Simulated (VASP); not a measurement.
Write the native input for VASP 6.6.1 that does the following.

```yaml
Task: single point
Functional: PBEsol
Potentials_or_basis: VASP PAW PBE potentials, release 64 (Hf_pv, Pb_d, O)
Cutoff: 600 eV
k_mesh: 6 × 6 × 6
Occupations: fermi-dirac, width 0.03 eV
Spin: no spin polarisation
Dipole_correction: no
Further_INCAR_settings: ALGO = Normal; EDIFF = 1e-06; NBANDS = 40
```

The structure of HfPb2O4 lies in POSCAR:

```
HfPb2O4
1.0
   -3.0697077886      3.0697077886      3.1894591752
    3.0697077886     -3.0697077886      3.1894591752
    3.0697077886      3.0697077886     -3.1894591752
Hf Pb O
1 2 4
Direct
    0.0000000000      0.0000000000      0.0000000000
    0.7500000000      0.2500000000      0.5000000000
    0.2500000000      0.7500000000      0.5000000000
    0.2309364899      0.2309364899      0.4618729798
    0.7690635101      0.7690635101      0.5381270202
    0.2309364899      0.7690635101      0.0000000000
    0.7690635101      0.2309364899      0.0000000000
```

The input as run:

INCAR

```
SYSTEM = HfPb2O4
ALGO = Normal
EDIFF = 1E-6
ENCUT = 600
GGA = PS
GGA_COMPAT = .False.
ISIF = 2
ISMEAR = -1
LASPH = .True.
LCHARG = .True.
LELF = .True.
LREAL = .False.
LVHAR = .True.
LWAVE = .False.
NBANDS = 40
NELM = 120
PREC = Accurate
SIGMA = 0.03
```

KPOINTS

```
k-points
0
Gamma
  6 6 6
  0 0 0
```

Potentials or basis: VASP PAW PBE potentials, release 64 (Hf_pv, Pb_d, O).

Launch:

```bash
$ cat potpaw_PBE.64/Hf_pv/POTCAR potpaw_PBE.64/Pb_d/POTCAR potpaw_PBE.64/O/POTCAR > POTCAR
$ mpirun -np 1 vasp_std > vasp.out
```

Results of the run:

```json
{"Pressure": "-0.6 GPa", "Largest force": "0.126 eV/Å", "Band gap on the k mesh": "0.37 eV (least direct gap 0.50 eV)"}
```

Caveat: the PAW data sets were made with another functional, which shifts forces and pressure a little; spin-orbit coupling is left out, which moves the levels of the heavy elements.

Run time: 5.9 min on 1 thread of Oxide Virtual Turin-like Processor, on a shared host, peak memory 0.38 GiB.
